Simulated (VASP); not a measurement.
# Fe3N (P6_322) in VASP: further runs

The runs below take Fe3N through single point, with LDA.

Everything below comes from runs of VASP 6.6.1. Logs are shortened: lines on timing, memory, paths and dates and some standing lists are left out, and cuts for length are marked.

## Step 1: The cell of the first run

The structure is hexagonal, space group P6_322 (No. 182). The conventional cell has a = 4.716 Å, b = 4.716 Å, c = 4.394 Å, α = 90.00°, β = 90.00°, γ = 120.00°. Fe (site symmetry 2) has 2 N at 1.92 Å within 2.5 Å. N (site symmetry 32) has 6 Fe at 1.92 Å within 2.5 Å.

## Step 2: Single point, LDA

File INCAR:

```
  PREC = Accurate
  ENCUT = 600
  EDIFF = 1E-6
  ISMEAR = 0
  SIGMA = 0.05
  LREAL = F
  LASPH = T
  NELM = 120
  ALGO = Normal
  ISIF = 2
  LWAVE = F
  LCHARG = T
  LELF = T
  LVHAR = T
  NBANDS = 39
  GGA_COMPAT = F
```

File KPOINTS:

```
Automatic mesh
0
Gamma
  3 3 3
```

File POSCAR:

```
Fe3N
1.0
    4.7160018200      0.0000000000      0.0000000000
   -2.3580009100      4.0841773800      0.0000000000
    0.0000000000      0.0000000000      4.3940000000
Fe N
6 2
Direct
    0.0000000000      0.6665500000      0.0000000000
    0.3334500000      0.3334500000      0.0000000000
    0.6665500000      0.0000000000      0.0000000000
    0.3334500000      0.0000000000      0.5000000000
    0.6665500000      0.6665500000      0.5000000000
    0.0000000000      0.3334500000      0.5000000000
    0.3333333300      0.6666666700      0.2500000000
    0.6666666700      0.3333333300      0.7500000000
```

Potentials or basis: VASP PAW LDA potentials, release 64 (Fe, N).

On the command line:

```console
$ cat potpaw_LDA.64/Fe/POTCAR potpaw_LDA.64/N/POTCAR > POTCAR
$ mpirun -np 1 vasp_std > vasp.out
```

OUTCAR:

```text
PREC = Accurate
   ENCUT = 600
   EDIFF = 1E-6
   ISMEAR = 0
   LREAL = F
   LASPH = T
   NELM = 120
   ISIF = 2

 ion  position               nearest neighbor table
   1  0.000  0.667  0.000-   7 1.92   8 1.92   6 2.70   6 2.70   4 2.70   4 2.70   5 2.70   5 2.70
                             3 2.72   3 2.72   2 2.72   2 2.72   2 2.72   3 2.72
   2  0.333  0.333  0.000-   7 1.92   8 1.92   5 2.70   5 2.70   4 2.70   4 2.70   6 2.70   6 2.70
                             3 2.72   3 2.72   1 2.72   1 2.72   1 2.72   3 2.72
   3  0.667  0.000  0.000-   8 1.92   7 1.92   4 2.70   4 2.70   6 2.70   5 2.70   5 2.70   6 2.70
                             1 2.72   2 2.72   2 2.72   1 2.72   1 2.72   2 2.72
   4  0.333  0.000  0.500-   7 1.92   8 1.92   3 2.70   3 2.70   1 2.70   1 2.70   2 2.70   2 2.70
                             5 2.72   6 2.72   6 2.72   5 2.72   6 2.72   5 2.72
   5  0.667  0.667  0.500-   8 1.92   7 1.92   2 2.70   2 2.70   3 2.70   3 2.70   1 2.70   1 2.70
                             4 2.72   4 2.72   6 2.72   6 2.72   6 2.72   4 2.72
   6  0.000  0.333  0.500-   8 1.92   7 1.92   1 2.70   1 2.70   3 2.70   3 2.70   2 2.70   2 2.70
                             4 2.72   4 2.72   5 2.72   5 2.72   5 2.72   4 2.72
   7  0.333  0.667  0.250-   4 1.92   1 1.92   3 1.92   6 1.92   2 1.92   5 1.92
   8  0.667  0.333  0.750-   3 1.92   6 1.92   4 1.92   1 1.92   5 1.92   2 1.92

  LATTYP: Found a hexagonal cell.
 ALAT       =     4.7160018200
 C/A-ratio  =     0.9317214386

  Lattice vectors:

 A1 = (   4.7160018200,   0.0000000000,   0.0000000000)
 A2 = (  -2.3580009100,   4.0841773800,   0.0000000000)
 A3 = (   0.0000000000,   0.0000000000,   4.3940000000)

Analysis of symmetry for initial positions (statically):
=====================================================================
 Subroutine PRICEL returns:
 Original cell was already a primitive cell.

 Routine SETGRP: Setting up the symmetry group for a
 hexagonal supercell.

 Subroutine GETGRP returns: Found 12 space group operations
 (whereof  6 operations were pure point group operations)
 out of a pool of 24 trial point group operations.

The static configuration has the point symmetry D_3 .
 The point group associated with its full space group is D_6 .

Analysis of symmetry for dynamics (positions and initial velocities):
=====================================================================
 Subroutine PRICEL returns:
 Original cell was already a primitive cell.

 Routine SETGRP: Setting up the symmetry group for a
 hexagonal supercell.

 Subroutine GETGRP returns: Found 12 space group operations
 (whereof  6 operations were pure point group operations)
 out of a pool of 24 trial point group operations.

The dynamic configuration has the point symmetry D_3 .
 The point group associated with its full space group is D_6 .

 Subroutine INISYM returns: Found 12 space group operations
 (whereof  6 operations are pure point group operations),
 and found     1 'primitive' translations

----------------------------------------------------------------------------------------

                                     Primitive cell

  volume of cell :      84.6328

  direct lattice vectors                    reciprocal lattice vectors
     4.716001820  0.000000000  0.000000000     0.212044023  0.122423674  0.000000000
    -2.358000910  4.084177380  0.000000000     0.000000000  0.244847348  0.000000000
     0.000000000  0.000000000  4.394000000     0.000000000  0.000000000  0.227583068

  length of vectors
     4.716001820  4.716001820  4.394000000     0.244847348  0.244847348  0.227583068

  position of ions in fractional coordinates (direct lattice)
     0.000000000  0.666550000  0.000000000
     0.333450000  0.333450000  0.000000000
     0.666550000  0.000000000  0.000000000
     0.333450000  0.000000000  0.500000000
     0.666550000  0.666550000  0.500000000
     0.000000000  0.333450000  0.500000000
     0.333333330  0.666666670  0.250000000
     0.666666670  0.333333330  0.750000000

  ion indices of the primitive-cell ions
   primitive index   ion index
                 1           1
                 2           2
                 3           3
                 4           4
                 5           5
                 6           6
                 7           7
                 8           8

----------------------------------------------------------------------------------------

 KPOINTS: Automatic mesh

Automatic generation of k-mesh.
 Grid dimensions read from file:
 generate k-points for:    3    3    3

 Generating k-lattice:

  Cartesian coordinates                     Fractional coordinates (reciprocal lattice)
     0.070681341  0.040807891  0.000000000     0.333333333 -0.000000000  0.000000000
     0.000000000  0.081615783  0.000000000     0.000000000  0.333333333  0.000000000
     0.000000000  0.000000000  0.075861023     0.000000000  0.000000000  0.333333333

  Length of vectors
     0.081615783  0.081615783  0.075861023

  Shift w.r.t. Gamma in fractional coordinates (k-lattice)
     0.000000000  0.000000000  0.000000000

 Subroutine IBZKPT returns following result:
 ===========================================

 Found      6 irreducible k-points:

 Following reciprocal coordinates:
            Coordinates               Weight
  0.000000  0.000000  0.000000      1.000000
  0.333333  0.000000  0.000000      6.000000
  0.333333  0.333333  0.000000      2.000000
  0.000000  0.000000  0.333333      2.000000
  0.333333  0.000000  0.333333     12.000000
  0.333333  0.333333  0.333333      4.000000
   k-points           NKPTS =      6   k-points in BZ     NKDIM =      6   number of bands    NBANDS=     39
   number of dos      NEDOS =    301   number of ions     NIONS =      8
   total plane-waves  NPLWV =  57600
   dimension x,y,z NGX =    40 NGY =   40 NGZ =   36
   dimension x,y,z NGXF=    80 NGYF=   80 NGZF=   72
   ions per type =               6   2
   NGX,Y,Z   is equivalent  to a cutoff of  14.10, 14.10, 13.62 a.u.
   NGXF,Y,Z  is equivalent  to a cutoff of  28.20, 28.20, 27.24 a.u.
 SYSTEM =  unknown system
   PREC   = accura    normal or accurate (medium, high low for compatibility)
   ISTART =      0    job   : 0-new  1-cont  2-samecut
   ICHARG =      2    charge: 1-file 2-atom 10-const
   ISPIN  =      1    spin polarized calculation?
   LNONCOLLINEAR =      F non collinear calculations
   LSORBIT =      F    spin-orbit coupling
   LASPH  =      T    aspherical Exc in radial PAW
   ENCUT  =  600.0 eV  44.10 Ry    6.64 a.u.   9.42  9.42  8.78*2*pi/ulx,y,z
   NELM   =    120;   NELMIN=  2; NELMDL= -5     # of ELM steps
   EDIFF  = 0.1E-05   stopping-criterion for ELM
   LREAL  =      F    real-space projection
   EDIFFG = 0.1E-04   stopping-criterion for IOM
   NSW    =      0    number of steps for IOM
   IBRION =     -1    ionic relax: 0-MD 1-quasi-New 2-CG
   NFREE  =      0    steps in history (QN), initial steepest desc. (CG)
   ISIF   =      2    stress and relaxation
   ISYM   =      2    0-nonsym 1-usesym 2-fastsym
   POTIM  = 0.5000    time-step for ionic-motion
   TEBEG  =    0.0;   TEEND  =   0.0 temperature during run
   PSTRESS=    0.0 pullay stress
   NELECT =      58.0000    total number of electrons
   NUPDOWN=      -1.0000    fix difference up-down
   EMIN   =  10.00;   EMAX   =-10.00  energy-range for DOS
   EFERMI =   0.00;   METHOD = LEGACY
   ISMEAR =     0;   SIGMA  =   0.05  broadening in eV -4-tet -1-fermi 0-gaus
   EFERMI_NEDOS =   21; number of points for ismear=-14 and -15
   IALGO  =     38    algorithm
   IMIX   =      4    mixing-type and parameters
     AMIX     =   0.40;   BMIX     =  1.00
     AMIX_MAG =   1.60;   BMIX_MAG =  1.00
  volume/ion in A,a.u.               =      10.58        71.39
  Fermi-wavevector in a.u.,A,eV,Ry     =   1.443349  2.727534 28.344415  2.083256
  Thomas-Fermi vector in A             =   2.561766
   LORBIT       =      0    0 simple, 1 ext, 2 COOP (PROOUT), +10 PAW based schemes
   GGA     = CA    functional components
   LHFCALC =     F    Hartree Fock is set to
   AEXX    =    0.0000 exact exchange contribution
   IVDW    =     0    specifies the selected vdW correction
   LEPSILON=     F    determine dielectric tensor
   LRPA    =     F    only Hartree local field effects (RPA)
 non-spin polarized calculation
 Gauss-broadening in eV      SIGMA  =   0.05
  energy-cutoff  :      600.00
  volume of cell :       84.63
 maximum number of plane-waves:      2844
 NGX is ok and might be reduce to    40

 number of electron      57.9999996 magnetization

 Free energy of the ion-electron system (eV)
  ---------------------------------------------------
  ext. energy  EPLUGINS =         0.00000000
  ---------------------------------------------------
  free energy    TOTEN  =       -73.26376185 eV

  energy without entropy =      -73.25296865  energy(sigma->0) =      -73.25836525

 E-fermi :   5.6350     XC(G=0): -13.0963

 val. band max:        5.5627041570   @ k =   0.3333   0.0000   0.3333
 cond. band min:       5.6446630647   @ k =   0.0000   0.0000   0.0000
 fundamental gap:      0.0819589077
 Fermi energy:         5.6349588682

 k-point     1 :       0.0000    0.0000    0.0000
  band No.  band energies     occupation
      1     -11.1589      2.00000
      2     -10.0019      2.00000
      3      -1.6777      2.00000
      4      -0.9093      2.00000
      5      -0.9093      2.00000
      6      -0.7709      2.00000
[... 31 lines left out ...]
     38       7.5475      0.00000
     39       7.8393      0.00000

 k-point     2 :       0.3333    0.0000    0.0000
  band No.  band energies     occupation
      1     -10.8786      2.00000
      2     -10.2200      2.00000
      3      -1.8428      2.00000
      4      -1.6329      2.00000
      5      -1.1902      2.00000
      6      -0.5493      2.00000
[... 31 lines left out ...]
     38       7.8353      0.00000
     39       7.8933      0.00000

 k-point     3 :       0.3333    0.3333    0.0000
  band No.  band energies     occupation
      1     -10.5325      2.00000
      2     -10.5325      2.00000
      3      -2.2450      2.00000
      4      -1.3729      2.00000
      5      -1.3729      2.00000
      6      -0.4198      2.00000
[... 31 lines left out ...]
     38       7.4873      0.00000
     39       8.2931      0.00000

 k-point     4 :       0.0000    0.0000    0.3333
  band No.  band energies     occupation
      1     -10.8601      2.00000
      2     -10.2783      2.00000
      3      -1.5899      2.00000
      4      -1.4147      2.00000
      5      -1.3554      2.00000
      6      -1.0285      2.00000
[... 31 lines left out ...]
     38       7.9987      0.00000
     39       8.1533      0.00000

 k-point     5 :       0.3333    0.0000    0.3333
  band No.  band energies     occupation
      1     -10.6949      2.00000
      2     -10.3636      2.00000
      3      -1.8447      2.00000
      4      -1.4065      2.00000
      5      -1.2216      2.00000
      6      -0.7774      2.00000
[... 31 lines left out ...]
     38       7.8403      0.00000
     39       8.3705      0.00000

 k-point     6 :       0.3333    0.3333    0.3333
  band No.  band energies     occupation
      1     -10.5209      2.00000
      2     -10.4979      2.00000
      3      -1.7124      2.00000
      4      -1.6293      2.00000
      5      -1.2010      2.00000
      6      -0.7379      2.00000
[... 31 lines left out ...]
     38       7.8139      0.00000
     39       8.7420      0.00000

------------------------ aborting loop because EDIFF is reached ----------------------------------------

  FORCE on cell =-STRESS in cart. coord.  units (eV):
  Direction    XX          YY          ZZ          XY          YZ          ZX
  --------------------------------------------------------------------------------------
  -------------------------------------------------------------------------------------
  Total      -20.8639700    -20.8639700    -18.9398352      0.0000000      0.0000000      0.0000000
  in kB     -394.9743738   -394.9743738   -358.5487110      0.0000000      0.0000000      0.0000000
  external PRESSURE =    -382.8324862 kB  Pullay stress =       0.0000000 kB

 VOLUME and BASIS-vectors are now :
 -----------------------------------------------------------------------------
  energy-cutoff  :      600.00
  volume of cell :       84.63
      direct lattice vectors                 reciprocal lattice vectors
     4.716001820  0.000000000  0.000000000     0.212044023  0.122423674  0.000000000
    -2.358000910  4.084177380  0.000000000     0.000000000  0.244847348  0.000000000
     0.000000000  0.000000000  4.394000000     0.000000000  0.000000000  0.227583068

 POSITION                                       TOTAL-FORCE (eV/Angst)
 -----------------------------------------------------------------------------------
     -1.57173      2.72231      0.00000         0.099387     -0.172143     -0.000000
      0.78628      1.36187      0.00000         0.099387      0.172143      0.000000
      3.14345      0.00000      0.00000        -0.198774      0.000000      0.000000
      1.57255      0.00000      2.19700         0.198774      0.000000      0.000000
      1.57173      2.72231      2.19700        -0.099387     -0.172143     -0.000000
     -0.78628      1.36187      2.19700        -0.099387      0.172143     -0.000000
     -0.00000      2.72278      1.09850        -0.000000      0.000000     -0.000000
      2.35800      1.36139      3.29550        -0.000000      0.000000      0.000000
 -----------------------------------------------------------------------------------
    total drift:                               -0.000013      0.000006     -0.000002

  FREE ENERGIE OF THE ION-ELECTRON SYSTEM (eV)
  ---------------------------------------------------
  free  energy   TOTEN  =       -73.2637618472 eV

  energy  without entropy=      -73.2529686476  energy(sigma->0) =      -73.25836525
```

Run time: 53 s. Hardware: 1 thread of Intel Xeon 8259CL, shared host; peak memory 0.19 GiB.

What came out:

```yaml
Free_energy: -73.2638 eV
Pressure: -38.3 GPa
Largest_force: 0.199 eV/Å
Band_gap_on_the_k_mesh: zero (bands 29 and 30 overlap by 0.18 eV)
```

Forces on the atoms (eV/Å):
```
Fe   0.099 -0.172  0.000
Fe   0.099  0.172  0.000
Fe  -0.199  0.000  0.000
Fe   0.199  0.000  0.000
Fe  -0.099 -0.172  0.000
Fe  -0.099  0.172  0.000
N    0.000  0.000  0.000
N    0.000  0.000  0.000
```

Levels at points of the mesh, in eV from the Fermi level:
| k point | band 26 | band 27 | band 28 | band 29 | band 30 | band 31 | band 32 | band 33 |
| --- | --- | --- | --- | --- | --- | --- | --- | --- |
| (0.00, 0.00, 0.00) | -0.76 | -0.19 | 0.01 | 0.01 | 0.15 | 0.15 | 0.20 | 0.90 |

Caveat: the k points lie up to 0.51 Å⁻¹ apart; the run has no spin polarisation. Spin polarisation is off, so any magnetic state and its effect on volume and gap are missing.

(Continued in part 2 of 2.)

The gap in the log of VASP goes by the Fermi energy; the results here count the filled bands.